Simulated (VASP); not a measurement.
Input of a VASP 6.6.1 run:

File INCAR:

```
SYSTEM = PaTe
  ALGO = Normal
  EDIFF = 1E-6
  ENCUT = 500
  GGA = PE
  GGA_COMPAT = .False.
  ISIF = 2
  ISMEAR = 0
  ISPIN = 2
  LASPH = .True.
  LCHARG = .True.
  LELF = .True.
  LMAXMIX = 6
  LORBIT = 11
  LREAL = .False.
  LVHAR = .True.
  LWAVE = .False.
  MAGMOM = 0.89 -0.89 0 0
  NBANDS = 31
  NELM = 200
  PREC = Accurate
  SIGMA = 0.05
```

File KPOINTS:

```
k-points
0
Gamma
  10 10 5
  0 0 0
```

File POSCAR:

```
PaTe
1.0
    2.0089770916     -1.1598834649      8.0514567211
   -2.0089770916     -1.1598834649      8.0514567211
    0.0000000000     -4.6395338588      8.0514567210
Pa Te
2 2
Direct
    0.5000000000      0.5000000000      0.7500000000
    0.5000000000      0.5000000000      0.2500000000
    0.0000011182      0.0000011182     -0.0000005591
   -0.0000011182     -0.0000011182      0.5000005591
```

Potentials or basis: VASP PAW PBE potentials, release 64 (Pa, Te).

Launch:

```console
$ cat potpaw_PBE.64/Pa/POTCAR potpaw_PBE.64/Te/POTCAR > POTCAR
$ mpirun -np 1 vasp_std > vasp.out
```

Problem. Predict the site moments.

Solution. Pa +0.84, -0.84; Te +0.00 μB.

Problem. Estimate the net moment.

Solution. 0.00 μB per cell.

Stress tensor (GPa, compression positive):
```
1.54 0.00 0.00
0.00 1.54 0.00
0.00 0.00 1.75
```

Timing: the PBE single point behind this (4 atoms in its input) took 41 min of wall time on one MPI rank of Intel Xeon 8259CL. The host was shared with other jobs.
